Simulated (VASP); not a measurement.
# YAl2N3 (Cmc2_1) in VASP: single point with PBE

Aim: the single point of YAl2N3 with PBE.

Everything below comes from runs of VASP 6.6.1. Logs are shortened: lines on timing, memory, paths and dates and some standing lists are left out, and cuts for length are marked.

## (1) The cell of the first run

The structure is orthorhombic, space group Cmc2_1 (No. 36). The conventional cell has a = 3.313 Å, b = 17.476 Å, c = 5.269 Å, α = 90.00°, β = 90.00°, γ = 90.00°. Within 3.5 Å of Y (site symmetry m) lie 7 N at 2.18 to 3.39 Å and 10 Al at 3.09 to 3.44 Å and 2 Y at 3.31 Å. Within 2.5 Å of Al (site symmetry m) lie 4 N at 1.89 to 1.96 Å. Within 2.5 Å of Al (site symmetry m) lie 4 N at 1.88 to 1.95 Å. Within 2.5 Å of N (site symmetry m) lie 3 Al at 1.89 to 1.96 Å and 1 Y at 2.39 Å. N (site symmetry m) has 2 Al at 1.88 to 1.90 Å and 2 Y at 2.18 Å within 2.5 Å. N (site symmetry m) has 3 Al at 1.90 to 1.95 Å and 1 Y at 2.37 Å within 2.5 Å.

## (2) Single point, PBE

Contents of INCAR:

```
PREC = Accurate ; ENCUT = 520
EDIFF = 1E-6 ; ISMEAR = 0
SIGMA = 0.02 ; LREAL = F
LASPH = T ; NELM = 100
ALGO = Normal ; ISIF = 2
LWAVE = F ; LCHARG = T
GGA = PE ; LELF = T
LVHAR = T ; NBANDS = 44
```

Contents of KPOINTS:

```
Automatic mesh
0
Gamma
  8 8 4
```

Contents of POSCAR:

```
YAl2N3
1.0
    1.6563151330     -8.7377785225      0.0000000000
    1.6563151330      8.7377785225      0.0000000000
    0.0000000000      0.0000000000      5.2687510544
Y Al N
2 4 6
Direct
    0.3818407138      0.6181592862      0.9702046035
    0.6181592862      0.3818407138      0.4702046035
    0.2831784814      0.7168215186      0.4567349135
    0.0540472849      0.9459527151      0.9960825682
    0.7168215186      0.2831784814      0.9567349135
    0.9459527151      0.0540472849      0.4960825682
    0.7455957355      0.2544042645      0.3030340132
    0.9551432572      0.0448567428      0.8559849462
    0.6084745776      0.3915254224      0.9179569967
    0.3915254224      0.6084745776      0.4179569967
    0.2544042645      0.7455957355      0.8030340132
    0.0448567428      0.9551432572      0.3559849462
```

Potentials or basis: VASP PAW PBE potentials, release 64 (Y_sv, Al, N).

Launch:

```bash
cat potpaw_PBE.64/Y_sv/POTCAR potpaw_PBE.64/Al/POTCAR potpaw_PBE.64/N/POTCAR > POTCAR
mpirun -np 1 vasp_std > vasp.out
```

OUTCAR:

```text
PREC = Accurate
   ENCUT = 520
   EDIFF = 1E-6
   ISMEAR = 0
   LREAL = F
   LASPH = T
   NELM = 100
   ISIF = 2
   GGA = PE

 ion  position               nearest neighbor table
   1  0.382  0.618  0.970-   8 2.18   8 2.18  10 2.37  11 2.39  10 2.91   3 3.09   6 3.20   6 3.20
                             3 3.21   5 3.33   5 3.33   6 3.42   6 3.42   4 3.44   4 3.44
   2  0.618  0.382  0.470-  12 2.18  12 2.18   9 2.37   7 2.39   9 2.91   5 3.09   4 3.20   4 3.20
                             5 3.21   3 3.33   3 3.33   4 3.42   4 3.42   6 3.44   6 3.44
   3  0.283  0.717  0.457-  11 1.89  10 1.90   7 1.96   7 1.96   1 3.09   1 3.21   6 3.30   6 3.30
                             5 3.32   5 3.32   5 3.32   5 3.32   2 3.33   2 3.33
   4  0.054  0.946  0.996-   8 1.88  12 1.90   9 1.95   9 1.95   2 3.20   2 3.20   6 3.24   6 3.24
                             5 3.30   5 3.30   2 3.42   2 3.42   1 3.44   1 3.44
   5  0.717  0.283  0.957-   7 1.89   9 1.90  11 1.96  11 1.96   2 3.09   2 3.21   4 3.30   4 3.30
                             3 3.32   3 3.32   3 3.32   3 3.32   1 3.33   1 3.33
   6  0.946  0.054  0.496-  12 1.88   8 1.90  10 1.95  10 1.95   1 3.20   1 3.20   4 3.24   4 3.24
                             3 3.30   3 3.30   1 3.42   1 3.42   2 3.44   2 3.44
   7  0.746  0.254  0.303-   5 1.89   3 1.96   3 1.96   2 2.39
   8  0.955  0.045  0.856-   4 1.88   6 1.90   1 2.18   1 2.18
   9  0.608  0.392  0.918-   5 1.90   4 1.95   4 1.95   2 2.37   2 2.91
  10  0.392  0.608  0.418-   3 1.90   6 1.95   6 1.95   1 2.37   1 2.91
  11  0.254  0.746  0.803-   3 1.89   5 1.96   5 1.96   1 2.39
  12  0.045  0.955  0.356-   6 1.88   4 1.90   2 2.18   2 2.18

  LATTYP: Found a base centered orthorhombic cell.
 ALAT       =     3.3126302660
 B/A-ratio  =     5.2754324032
 C/A-ratio  =     1.5905038086

  Lattice vectors:

 A1 = (   1.6563151330,  -8.7377785225,   0.0000000000)
 A2 = (   1.6563151330,   8.7377785225,   0.0000000000)
 A3 = (   0.0000000000,   0.0000000000,   5.2687510544)

Analysis of symmetry for initial positions (statically):
=====================================================================
 Subroutine PRICEL returns:
 Original cell was already a primitive cell.

 Routine SETGRP: Setting up the symmetry group for a
 base centered orthorhombic supercell.

 Subroutine GETGRP returns: Found  4 space group operations
 (whereof  2 operations were pure point group operations)
 out of a pool of  8 trial point group operations.

The static configuration has the point symmetry C_1h.
 The point group associated with its full space group is C_2v.

Analysis of symmetry for dynamics (positions and initial velocities):
=====================================================================
 Subroutine PRICEL returns:
 Original cell was already a primitive cell.

 Routine SETGRP: Setting up the symmetry group for a
 base centered orthorhombic supercell.

 Subroutine GETGRP returns: Found  4 space group operations
 (whereof  2 operations were pure point group operations)
 out of a pool of  8 trial point group operations.

The dynamic configuration has the point symmetry C_1h.
 The point group associated with its full space group is C_2v.

 Subroutine INISYM returns: Found  4 space group operations
 (whereof  2 operations are pure point group operations),
 and found     1 'primitive' translations

----------------------------------------------------------------------------------------

                                     Primitive cell

  volume of cell :     152.5042

  direct lattice vectors                    reciprocal lattice vectors
     1.656315133 -8.737778522  0.000000000     0.301874921 -0.057222783  0.000000000
     1.656315133  8.737778522  0.000000000     0.301874921  0.057222783  0.000000000
     0.000000000  0.000000000  5.268751054     0.000000000  0.000000000  0.189798301

  length of vectors
     8.893376936  8.893376936  5.268751054     0.307250573  0.307250573  0.189798301

  position of ions in fractional coordinates (direct lattice)
     0.381840714  0.618159286  0.970204604
     0.618159286  0.381840714  0.470204604
     0.283178481  0.716821519  0.456734914
[... 30 lines left out ...]
 Grid dimensions read from file:
 generate k-points for:    8    8    4

 Generating k-lattice:

  Cartesian coordinates                     Fractional coordinates (reciprocal lattice)
     0.037734365 -0.007152848  0.000000000     0.125000000 -0.000000000  0.000000000
     0.037734365  0.007152848  0.000000000    -0.000000000  0.125000000  0.000000000
     0.000000000  0.000000000  0.047449575     0.000000000  0.000000000  0.250000000

  Length of vectors
     0.038406322  0.038406322  0.047449575

  Shift w.r.t. Gamma in fractional coordinates (k-lattice)
     0.000000000  0.000000000  0.000000000

 Subroutine IBZKPT returns following result:
 ===========================================

 Found     63 irreducible k-points:

 Following reciprocal coordinates:
            Coordinates               Weight
  0.000000  0.000000  0.000000      1.000000
  0.125000  0.000000  0.000000      4.000000
  0.250000  0.000000  0.000000      4.000000
  0.375000  0.000000  0.000000      4.000000
  0.500000  0.000000  0.000000      2.000000
  0.125000  0.125000  0.000000      2.000000
[... 16 lines left out ...]
  0.125000  0.000000  0.250000      8.000000
  0.250000  0.000000  0.250000      8.000000
 [... further k-points ...]
   k-points           NKPTS =     63   k-points in BZ     NKDIM =     63   number of bands    NBANDS=     44
   number of dos      NEDOS =    301   number of ions     NIONS =     12
   total plane-waves  NPLWV = 196000
   dimension x,y,z NGX =    70 NGY =   70 NGZ =   40
   dimension x,y,z NGXF=   140 NGYF=  140 NGZF=   80
   ions per type =               2   4   6
   NGX,Y,Z   is equivalent  to a cutoff of  13.09, 13.09, 12.62 a.u.
   NGXF,Y,Z  is equivalent  to a cutoff of  26.17, 26.17, 25.24 a.u.
 SYSTEM =  unknown system
   PREC   = accura    normal or accurate (medium, high low for compatibility)
   ISTART =      0    job   : 0-new  1-cont  2-samecut
   ICHARG =      2    charge: 1-file 2-atom 10-const
   ISPIN  =      1    spin polarized calculation?
   LNONCOLLINEAR =      F non collinear calculations
   LSORBIT =      F    spin-orbit coupling
   LASPH  =      T    aspherical Exc in radial PAW
   ENCUT  =  520.0 eV  38.22 Ry    6.18 a.u.  16.54 16.54  9.80*2*pi/ulx,y,z
   NELM   =    100;   NELMIN=  2; NELMDL= -5     # of ELM steps
   EDIFF  = 0.1E-05   stopping-criterion for ELM
   LREAL  =      F    real-space projection
   EDIFFG = 0.1E-04   stopping-criterion for IOM
   NSW    =      0    number of steps for IOM
   IBRION =     -1    ionic relax: 0-MD 1-quasi-New 2-CG
   NFREE  =      0    steps in history (QN), initial steepest desc. (CG)
   ISIF   =      2    stress and relaxation
   ISYM   =      2    0-nonsym 1-usesym 2-fastsym
   POTIM  = 0.5000    time-step for ionic-motion
   TEBEG  =    0.0;   TEEND  =   0.0 temperature during run
   PSTRESS=    0.0 pullay stress
   NELECT =      64.0000    total number of electrons
   NUPDOWN=      -1.0000    fix difference up-down
   EMIN   =  10.00;   EMAX   =-10.00  energy-range for DOS
   EFERMI =   0.00;   METHOD = LEGACY
   ISMEAR =     0;   SIGMA  =   0.02  broadening in eV -4-tet -1-fermi 0-gaus
   EFERMI_NEDOS =   21; number of points for ismear=-14 and -15
   IALGO  =     38    algorithm
   IMIX   =      4    mixing-type and parameters
     AMIX     =   0.40;   BMIX     =  1.00
     AMIX_MAG =   1.60;   BMIX_MAG =  1.00
  volume/ion in A,a.u.               =      12.71        85.76
  Fermi-wavevector in a.u.,A,eV,Ry     =   1.225672  2.316184 20.439649  1.502272
  Thomas-Fermi vector in A             =   2.360701
   LORBIT       =      0    0 simple, 1 ext, 2 COOP (PROOUT), +10 PAW based schemes
   GGA     = PE    functional components
   LHFCALC =     F    Hartree Fock is set to
   AEXX    =    0.0000 exact exchange contribution
   IVDW    =     0    specifies the selected vdW correction
   LEPSILON=     F    determine dielectric tensor
   LRPA    =     F    only Hartree local field effects (RPA)
 non-spin polarized calculation
 Gauss-broadening in eV      SIGMA  =   0.02
  energy-cutoff  :      520.00
  volume of cell :      152.50
 maximum number of plane-waves:      4129
 NGX is ok and might be reduce to    70

 number of electron      64.0000001 magnetization

 Free energy of the ion-electron system (eV)
  ---------------------------------------------------
  ext. energy  EPLUGINS =         0.00000000
  ---------------------------------------------------
  free energy    TOTEN  =       -94.05661383 eV

  energy without entropy =      -94.05661383  energy(sigma->0) =      -94.05661383

 E-fermi :   4.9045     XC(G=0): -10.6289

 val. band max:        4.7046878841   @ k =  -0.3750   0.3750   0.0000
 cond. band min:       7.3983175621   @ k =   0.0000   0.0000   0.0000
 fundamental gap:      2.6936296779
 Fermi energy:         4.9044676417

 k-point     1 :       0.0000    0.0000    0.0000
  band No.  band energies     occupation
      1     -35.8115      2.00000
      2     -35.8109      2.00000
      3     -16.1407      2.00000
      4     -16.1002      2.00000
      5     -15.9596      2.00000
      6     -15.9587      2.00000
[... 1117 lines left out ...]
     43      12.2441      0.00000
     44      12.6011      0.00000

 [... further k-points ...]

------------------------ aborting loop because EDIFF is reached ----------------------------------------

  FORCE on cell =-STRESS in cart. coord.  units (eV):
  Direction    XX          YY          ZZ          XY          YZ          ZX
  --------------------------------------------------------------------------------------
  -------------------------------------------------------------------------------------
  Total       -0.2258966     -0.1658426     -0.1380070      0.0000000      0.0000000      0.0000000
  in kB       -2.3732231     -1.7423083     -1.4498730      0.0000000      0.0000000      0.0000000
  external PRESSURE =      -1.8551348 kB  Pullay stress =       0.0000000 kB

 VOLUME and BASIS-vectors are now :
 -----------------------------------------------------------------------------
  energy-cutoff  :      520.00
  volume of cell :      152.50
      direct lattice vectors                 reciprocal lattice vectors
     1.656315133 -8.737778522  0.000000000     0.301874921 -0.057222783  0.000000000
     1.656315133  8.737778522  0.000000000     0.301874921  0.057222783  0.000000000
     0.000000000  0.000000000  5.268751054     0.000000000  0.000000000  0.189798301

 POSITION                                       TOTAL-FORCE (eV/Angst)
 -----------------------------------------------------------------------------------
      1.65632      2.06490      5.11177         0.000000      0.003329      0.003629
      1.65632     -2.06490      2.47739         0.000000     -0.003329      0.003629
      1.65632      3.78908      2.40642         0.000000      0.005820     -0.000866
      1.65632      7.79327      5.24811         0.000000     -0.002380      0.000236
      1.65632     -3.78908      5.04080         0.000000     -0.005820     -0.000866
      1.65632     -7.79327      2.61374         0.000000      0.002380      0.000236
      1.65632     -4.29192      1.59661         0.000000     -0.004965      0.002742
      1.65632     -7.95388      4.50997         0.000000     -0.010911     -0.006716
      1.65632     -1.89565      4.83649         0.000000      0.004838      0.000975
      1.65632      1.89565      2.20211         0.000000     -0.004838      0.000975
      1.65632      4.29192      4.23099         0.000000      0.004965      0.002742
      1.65632      7.95388      1.87560         0.000000      0.010911     -0.006716
 -----------------------------------------------------------------------------------
    total drift:                               -0.000000     -0.000000      0.000058

  FREE ENERGIE OF THE ION-ELECTRON SYSTEM (eV)
  ---------------------------------------------------
  free  energy   TOTEN  =       -94.0566138323 eV

  energy  without entropy=      -94.0566138323  energy(sigma->0) =      -94.05661383
```

Wall time 36 min (1 thread of Intel Xeon 8259CL, shared host); peak memory 0.69 GiB.

Results:

```yaml
Free_energy: -94.0566 eV
Pressure: -0.2 GPa
Largest_force: 0.013 eV/Å
Band_gap_on_the_k_mesh: 2.69 eV (least direct gap 2.72 eV)
```

Forces on the atoms (eV/Å):
```
Y    0.000  0.003  0.004
Y    0.000 -0.003  0.004
Al   0.000  0.006 -0.001
Al   0.000 -0.002  0.000
Al   0.000 -0.006 -0.001
Al   0.000  0.002  0.000
N    0.000 -0.005  0.003
N    0.000 -0.011 -0.007
N    0.000  0.005  0.001
N    0.000 -0.005  0.001
N    0.000  0.005  0.003
N    0.000  0.011 -0.007
```

Levels at points of the mesh, in eV from the valence-band top:
```tsv
k point	band 28	band 29	band 30	band 31	band 32	band 33	band 34	band 35	band 36	band 37
(0.00, 0.00, 0.00)	-0.76	-0.72	-0.66	-0.45	-0.03	2.69	3.38	3.57	4.25	5.23
(0.50, 0.00, 0.00)	-1.15	-0.82	-0.67	-0.53	-0.23	3.08	3.55	4.05	4.34	4.96
(0.50, 0.50, 0.00)	-0.66	-0.59	-0.53	-0.42	0.00	3.00	3.53	3.88	4.41	4.65
(0.00, 0.00, 0.50)	-1.27	-0.61	-0.61	-0.57	-0.57	3.70	3.70	4.53	4.53	5.17
(0.50, 0.00, 0.50)	-1.16	-0.81	-0.81	-0.41	-0.41	3.56	3.56	4.23	4.23	5.18
(0.50, 0.50, 0.50)	-1.43	-0.51	-0.51	-0.51	-0.51	3.60	3.60	4.75	4.75	5.14
```

A k mesh can miss the band edges.
